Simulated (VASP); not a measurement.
# WSe2 in VASP: a series of runs

WSe2 is run at these levels: PBE, PBEsol; tasks: single point.

Everything below comes from runs of VASP 6.6.1. Logs are shortened: lines on timing, memory, paths and dates and some standing lists are left out, and cuts for length are marked.

### 1 The cell of the first run

The cell holds a slab with vacuum, 3 atoms: a = 3.320 Å, b = 3.320 Å, c = 26.713 Å, α = 90.00°, β = 90.00°, γ = 120.00°.

### 2 Single point, PBE

INCAR

```
SYSTEM = WSe2
ALGO     = Normal         ! electronic algorithm
DIPOL    = 0.5 0.5 0.500
EDIFF    = 1E-6           ! SCF threshold, eV
ENCUT    = 400            ! plane-wave cutoff, eV
GGA      = PE             ! functional
GGA_COMPAT= .False.      
IDIPOL   = 3            
ISIF     = 2              ! what is computed and relaxed
ISMEAR   = 0              ! smearing method
LASPH    = .True.         ! aspherical terms in the spheres
LCHARG   = .False.        ! write CHGCAR
LDIPOL   = .True.       
LREAL    = .False.        ! projectors in reciprocal space
LWAVE    = .False.        ! write WAVECAR
NBANDS   = 20             ! bands
NELM     = 120            ! most SCF steps
NELMDL   = -8           
PREC     = Accurate       ! precision mode
SIGMA    = 0.02           ! smearing width, eV
```

KPOINTS

```
k-points
0
Gamma
  9 9 1
  0 0 0
```

POSCAR

```
WSe2
1.0
    3.3201999820      0.0000000000      0.0000000000
   -1.6600999910      2.8753775300      0.0000000000
    0.0000000000      0.0000000000     26.7129064360
Se W
2 1
Direct
    0.3333333333      0.6666666667      0.4371754394
    0.3333333333      0.6666666667      0.5628245606
    0.6666666667      0.3333333333      0.5000000000
```

Potentials or basis: VASP PAW PBE potentials, release 64 (Se, W_sv).

Launch:

```bash
$ cat potpaw_PBE.64/Se/POTCAR potpaw_PBE.64/W_sv/POTCAR > POTCAR
$ mpirun -np 1 vasp_std > vasp.out
```

OUTCAR:

```text
SYSTEM = WSe2
   EDIFF = 1E-6
   ENCUT = 400
   GGA = PE
   ISIF = 2
   ISMEAR = 0
   LASPH = .True.
   LREAL = .False.
   NELM = 120
   NELMDL = -8
   PREC = Accurate

 ion  position               nearest neighbor table
   1  0.333  0.667  0.437-   3 2.55   3 2.55   3 2.55
   2  0.333  0.667  0.563-   3 2.55   3 2.55   3 2.55
   3  0.667  0.333  0.500-   1 2.55   2 2.55   1 2.55   2 2.55   1 2.55   2 2.55

  LATTYP: Found a hexagonal cell.
 ALAT       =     3.3201999820
 C/A-ratio  =     8.0455715261

  Lattice vectors:

 A1 = (   3.3201999820,   0.0000000000,   0.0000000000)
 A2 = (  -1.6600999910,   2.8753775300,   0.0000000000)
 A3 = (   0.0000000000,   0.0000000000,  26.7129064360)

Analysis of symmetry for initial positions (statically):
=====================================================================
 Subroutine PRICEL returns:
 Original cell was already a primitive cell.

 Routine SETGRP: Setting up the symmetry group for a
 hexagonal supercell.

 Subroutine GETGRP returns: Found 12 space group operations
 (whereof 12 operations were pure point group operations)
 out of a pool of 24 trial point group operations.

The static configuration has the point symmetry D_3h.

Analysis of symmetry for dynamics (positions and initial velocities):
=====================================================================
 Subroutine PRICEL returns:
 Original cell was already a primitive cell.

 Routine SETGRP: Setting up the symmetry group for a
 hexagonal supercell.

 Subroutine GETGRP returns: Found 12 space group operations
 (whereof 12 operations were pure point group operations)
 out of a pool of 24 trial point group operations.

The dynamic configuration has the point symmetry D_3h.

 Subroutine INISYM returns: Found 12 space group operations
 (whereof 12 operations are pure point group operations),
 and found     1 'primitive' translations

----------------------------------------------------------------------------------------

                                     Primitive cell

  volume of cell :     255.0235

  direct lattice vectors                    reciprocal lattice vectors
     3.320199982  0.000000000  0.000000000     0.301186677  0.173890209  0.000000000
    -1.660099991  2.875377530  0.000000000     0.000000000  0.347780418  0.000000000
     0.000000000  0.000000000 26.712906436     0.000000000  0.000000000  0.037435088

  length of vectors
     3.320199982  3.320199982 26.712906436     0.347780418  0.347780418  0.037435088

  position of ions in fractional coordinates (direct lattice)
     0.333333333  0.666666667  0.437175439
     0.333333333  0.666666667  0.562824561
     0.666666667  0.333333333  0.500000000

  ion indices of the primitive-cell ions
   primitive index   ion index
                 1           1
                 2           2
                 3           3

----------------------------------------------------------------------------------------

 KPOINTS: k-points

Automatic generation of k-mesh.
 Grid dimensions read from file:
 generate k-points for:    9    9    1

 Generating k-lattice:

  Cartesian coordinates                     Fractional coordinates (reciprocal lattice)
     0.033465186  0.019321134  0.000000000     0.111111111  0.000000000  0.000000000
     0.000000000  0.038642269  0.000000000     0.000000000  0.111111111  0.000000000
     0.000000000  0.000000000  0.037435088     0.000000000  0.000000000  1.000000000

  Length of vectors
     0.038642269  0.038642269  0.037435088

  Shift w.r.t. Gamma in fractional coordinates (k-lattice)
     0.000000000  0.000000000  0.000000000

 Subroutine IBZKPT returns following result:
 ===========================================

 Found     12 irreducible k-points:

 Following reciprocal coordinates:
            Coordinates               Weight
  0.000000  0.000000  0.000000      1.000000
  0.111111 -0.000000  0.000000      6.000000
  0.222222 -0.000000  0.000000      6.000000
  0.333333 -0.000000  0.000000      6.000000
  0.444444 -0.000000  0.000000      6.000000
  0.111111  0.111111  0.000000      6.000000
  0.222222  0.111111  0.000000     12.000000
  0.333333  0.111111  0.000000     12.000000
  0.444444  0.111111  0.000000      6.000000
  0.222222  0.222222  0.000000      6.000000
  0.333333  0.222222  0.000000     12.000000
  0.333333  0.333333  0.000000      2.000000
   k-points           NKPTS =     12   k-points in BZ     NKDIM =     12   number of bands    NBANDS=     20
   number of dos      NEDOS =    301   number of ions     NIONS =      3
   total plane-waves  NPLWV = 103680
   dimension x,y,z NGX =    24 NGY =   24 NGZ =  180
   dimension x,y,z NGXF=    48 NGYF=   48 NGZF=  360
   ions per type =               2   1
   NGX,Y,Z   is equivalent  to a cutoff of  12.02, 12.02, 11.20 a.u.
   NGXF,Y,Z  is equivalent  to a cutoff of  24.03, 24.03, 22.40 a.u.
 SYSTEM =  WSe2
   PREC   = accura    normal or accurate (medium, high low for compatibility)
   ISTART =      0    job   : 0-new  1-cont  2-samecut
   ICHARG =      2    charge: 1-file 2-atom 10-const
   ISPIN  =      1    spin polarized calculation?
   LNONCOLLINEAR =      F non collinear calculations
   LSORBIT =      F    spin-orbit coupling
   LASPH  =      T    aspherical Exc in radial PAW
   ENCUT  =  400.0 eV  29.40 Ry    5.42 a.u.   5.41  5.41 43.56*2*pi/ulx,y,z
   NELM   =    120;   NELMIN=  2; NELMDL= -8     # of ELM steps
   EDIFF  = 0.1E-05   stopping-criterion for ELM
   LREAL  =      F    real-space projection
   EDIFFG = 0.1E-04   stopping-criterion for IOM
   NSW    =      0    number of steps for IOM
   IBRION =     -1    ionic relax: 0-MD 1-quasi-New 2-CG
   NFREE  =      0    steps in history (QN), initial steepest desc. (CG)
   ISIF   =      2    stress and relaxation
   ISYM   =      2    0-nonsym 1-usesym 2-fastsym
   POTIM  = 0.5000    time-step for ionic-motion
   TEBEG  =    0.0;   TEEND  =   0.0 temperature during run
   PSTRESS=    0.0 pullay stress
   NELECT =      26.0000    total number of electrons
   NUPDOWN=      -1.0000    fix difference up-down
   EMIN   =  10.00;   EMAX   =-10.00  energy-range for DOS
   EFERMI =   0.00;   METHOD = LEGACY
   ISMEAR =     0;   SIGMA  =   0.02  broadening in eV -4-tet -1-fermi 0-gaus
   EFERMI_NEDOS =   21; number of points for ismear=-14 and -15
   IALGO  =     38    algorithm
   IMIX   =      4    mixing-type and parameters
     AMIX     =   0.40;   BMIX     =  1.00
     AMIX_MAG =   1.60;   BMIX_MAG =  1.00
  volume/ion in A,a.u.               =      85.01       573.66
  Fermi-wavevector in a.u.,A,eV,Ry     =   0.764785  1.445234  7.957988  0.584896
  Thomas-Fermi vector in A             =   1.864762
   LORBIT       =      0    0 simple, 1 ext, 2 COOP (PROOUT), +10 PAW based schemes
   GGA     = PE    functional components
   LHFCALC =     F    Hartree Fock is set to
   AEXX    =    0.0000 exact exchange contribution
   IVDW    =     0    specifies the selected vdW correction
   LEPSILON=     F    determine dielectric tensor
   LRPA    =     F    only Hartree local field effects (RPA)
 non-spin polarized calculation
 Gauss-broadening in eV      SIGMA  =   0.02
  energy-cutoff  :      400.00
  volume of cell :      255.02
 maximum number of plane-waves:      4719
 NGX is ok and might be reduce to    24

 dipolmoment           0.000000      0.000000      0.000000 electrons x Angstroem

 number of electron      25.9999995 magnetization

 dipolmoment           0.000000      0.000000     -0.000000 electrons x Angstroem

 Free energy of the ion-electron system (eV)
  ---------------------------------------------------
  ext. energy  EPLUGINS =         0.00000000
  ---------------------------------------------------
  free energy    TOTEN  =       -21.62275867 eV

  energy without entropy =      -21.62275867  energy(sigma->0) =      -21.62275867

 E-fermi :  -2.3608     XC(G=0):  -2.9957

 val. band max:       -2.4571376198   @ k =   0.3333   0.3333   0.0000
 cond. band min:      -0.9101252857   @ k =   0.3333   0.3333   0.0000
 fundamental gap:      1.5470123341
 Fermi energy:        -2.3608272664

 k-point     1 :       0.0000    0.0000    0.0000
  band No.  band energies     occupation
      1     -76.5396      2.00000
      2     -40.7580      2.00000
      3     -40.6557      2.00000
      4     -40.6557      2.00000
      5     -17.1475      2.00000
      6     -15.9122      2.00000
[... 12 lines left out ...]
     19       2.2750      0.00000
     20       2.6437      0.00000

 k-point     2 :       0.1111   -0.0000    0.0000
  band No.  band energies     occupation
      1     -76.5385      2.00000
      2     -40.7534      2.00000
      3     -40.6804      2.00000
      4     -40.6615      2.00000
      5     -16.9702      2.00000
      6     -15.8233      2.00000
[... 12 lines left out ...]
     19       2.5147      0.00000
     20       2.9560      0.00000

 k-point     3 :       0.2222   -0.0000    0.0000
  band No.  band energies     occupation
      1     -76.5359      2.00000
      2     -40.7424      2.00000
      3     -40.7415      2.00000
      4     -40.6762      2.00000
      5     -16.4821      2.00000
      6     -15.5802      2.00000
[... 12 lines left out ...]
     19       3.1746      0.00000
     20       3.6377      0.00000

 k-point     4 :       0.3333   -0.0000    0.0000
  band No.  band energies     occupation
      1     -76.5329      2.00000
      2     -40.8120      2.00000
      3     -40.7281      2.00000
      4     -40.6928      2.00000
      5     -15.8303      2.00000
      6     -15.2644      2.00000
[... 153 lines left out ...]
 k-point    11 :       0.3333    0.2222    0.0000
  band No.  band energies     occupation
      1     -76.5300      2.00000
      2     -40.8323      2.00000
      3     -40.7536      2.00000
      4     -40.7154      2.00000
      5     -15.1013      2.00000
      6     -14.9051      2.00000
[... 12 lines left out ...]
     19       4.8898      0.00000
     20       5.6950      0.00000

 k-point    12 :       0.3333    0.3333    0.0000
  band No.  band energies     occupation
      1     -76.5295      2.00000
      2     -40.8113      2.00000
      3     -40.7898      2.00000
      4     -40.7131      2.00000
      5     -14.9559      2.00000
      6     -14.8284      2.00000
[... 12 lines left out ...]
     19       3.9196      0.00000
     20       6.1646      0.00000

------------------------ aborting loop because EDIFF is reached ----------------------------------------

 vacuum level on the upper side and lower side of the slab       (xc-potential included)        -0.007        -0.007

  FORCE on cell =-STRESS in cart. coord.  units (eV):
  Direction    XX          YY          ZZ          XY          YZ          ZX
  --------------------------------------------------------------------------------------
  -------------------------------------------------------------------------------------
  Total        0.0848652      0.0848652      0.1282989      0.0000000      0.0000000     -0.0000000
  in kB        0.5331628      0.5331628      0.8060335      0.0000000      0.0000000     -0.0000000
  external PRESSURE =       0.6241197 kB  Pullay stress =       0.0000000 kB

 VOLUME and BASIS-vectors are now :
 -----------------------------------------------------------------------------
  energy-cutoff  :      400.00
  volume of cell :      255.02
      direct lattice vectors                 reciprocal lattice vectors
     3.320199982  0.000000000  0.000000000     0.301186677  0.173890209  0.000000000
    -1.660099991  2.875377530  0.000000000     0.000000000  0.347780418  0.000000000
     0.000000000  0.000000000 26.712906436     0.000000000  0.000000000  0.037435088

 POSITION                                       TOTAL-FORCE (eV/Angst)
 -----------------------------------------------------------------------------------
     -0.00000      1.91692     11.67823        -0.000000     -0.000000     -0.045992
     -0.00000      1.91692     15.03468        -0.000000      0.000000      0.045992
      1.66010      0.95846     13.35645         0.000000      0.000000      0.000000
 -----------------------------------------------------------------------------------
    total drift:                               -0.000000      0.000000      0.000000

  FREE ENERGIE OF THE ION-ELECTRON SYSTEM (eV)
  ---------------------------------------------------
  free  energy   TOTEN  =       -21.6227586738 eV

  energy  without entropy=      -21.6227586738  energy(sigma->0) =      -21.62275867

 vacuum level on the upper side and lower side of the slab         2.630         2.630
```

Run time: 1.9 min. Hardware: 1 thread of Intel Xeon 8481C, shared host; peak memory 0.31 GiB.

What came out:

* Free energy: -21.6228 eV
* Largest force: 0.046 eV/Å
* Band gap on the k mesh: 1.55 eV

Forces on the atoms (eV/Å):
```
Se   0.000  0.000 -0.046
Se   0.000  0.000  0.046
W    0.000  0.000  0.000
```

Caveat: spin-orbit coupling is left out, which moves the levels of the heavy elements.

### 3 Single point, PBE

This run uses another cell than the first one.

INCAR

```
PREC = Accurate
ENCUT = 400
EDIFF = 1E-6
ISMEAR = 0
SIGMA = 0.05
LREAL = False
LASPH = True
NELM = 120
ALGO = Normal
ISIF = 2
LWAVE = False
LCHARG = False
LDIPOL = True
IDIPOL = 3
DIPOL = 0.5 0.5 0.438
GGA = PE
NBANDS = 20
GGA_COMPAT = False
NELMDL = -8
```

KPOINTS

```
regular mesh
0
Gamma
  12 12 1
```

POSCAR

```
WSe2
1.0
    3.3201999822      0.0000000000      0.0000000000
   -1.6600999911      2.8753775302      0.0000000000
    0.0000000000      0.0000000000     30.4925200017
Se W
2 1
Direct
    0.3333333333      0.6666666667      0.3826523157
    0.3333333333      0.6666666667      0.4927269576
    0.6666666667      0.3333333333      0.4376896366
```

Potentials or basis: VASP PAW PBE potentials, release 64 (Se, W_sv).

Launch:

```bash
$ cat potpaw_PBE.64/Se/POTCAR potpaw_PBE.64/W_sv/POTCAR > POTCAR
$ mpirun -np 1 vasp_std > vasp.out
```

Run time: 3.7 min. Hardware: 1 thread of Intel Xeon 8481C, shared host; peak memory 0.35 GiB.

The run converged. Its results:

* Free energy: -21.6230 eV
* Largest force: 0.045 eV/Å
* Band gap on the k mesh: 1.55 eV

Forces in eV/Å, atoms in the order of the input:
```
Se   0.000  0.000 -0.045
Se   0.000  0.000  0.045
W    0.000  0.000  0.000
```

Levels at points of the mesh, in eV from the valence-band top:
```
           k point  band 10  band 11  band 12  band 13  band 14  band 15  band 16  band 17
(0.00, 0.00, 0.00)    -2.14    -1.23    -1.23    -0.32     2.90     2.90     3.07     3.07
(0.50, 0.00, 0.00)    -2.96    -2.12    -0.98    -0.95     2.35     2.72     3.68     4.34
```

Caveat: spin-orbit coupling is left out, which moves the levels of the heavy elements.

### 4 Single point, PBE

This run uses another cell than the first one.

INCAR

```
ALGO = Normal ; DIPOL = 0.5 0.5 0.500
EDIFF = 1E-6 ; ENCUT = 400
GGA = PE ; GGA_COMPAT = F
IDIPOL = 3 ; ISIF = 2
ISMEAR = 0 ; LASPH = T
LCHARG = T ; LDIPOL = T
LELF = T ; LREAL = F
LVACPOTAV = T ; LVHAR = T
LWAVE = F ; NBANDS = 20
NELM = 120 ; NELMDL = -8
PREC = Accurate ; SIGMA = 0.02
```

KPOINTS

```
k-points
0
Gamma
  12 12 1
```

POSCAR

```
WSe2
1.0
    3.2900000000      0.0000000000      0.0000000000
   -1.6450000000      2.8492235780      0.0000000000
    0.0000000000      0.0000000000     26.7579445400
Se W
2 1
Direct
    0.3333333333      0.6666666667      0.4368603918
    0.3333333333      0.6666666667      0.5631396082
    0.6666666667      0.3333333333      0.5000000000
```

Launch:

```bash
$ cat potpaw_PBE.64/Se/POTCAR potpaw_PBE.64/W_sv/POTCAR > POTCAR
$ mpirun -np 1 vasp_std > vasp.out
```

Run time: 2.2 min. Hardware: 1 thread of Intel Xeon 8481C, shared host; peak memory 0.33 GiB.

The run converged. Its results:

```
Free energy            : -21.6148 eV
Largest force          : 0.047 eV/Å
Band gap on the k mesh : 1.64 eV (least direct gap 1.66 eV)
```

Forces in eV/Å, atoms in the order of the input:
```
Se   0.000  0.000 -0.047
Se   0.000  0.000  0.047
W    0.000  0.000  0.000
```

Levels at points of the mesh, in eV from the valence-band top:
```tsv
k point	band 9	band 10	band 11	band 12	band 13	band 14	band 15	band 16	band 17	band 18
(0.00, 0.00, 0.00)	-2.28	-2.26	-1.16	-1.16	-0.43	2.97	2.97	3.12	3.12	4.25
(0.50, 0.00, 0.00)	-4.18	-2.94	-2.21	-1.02	-0.87	2.46	2.78	3.69	4.38	4.40
```

Caveat: spin-orbit coupling is left out, which moves the levels of the heavy elements.

[end of part 1 of 2]
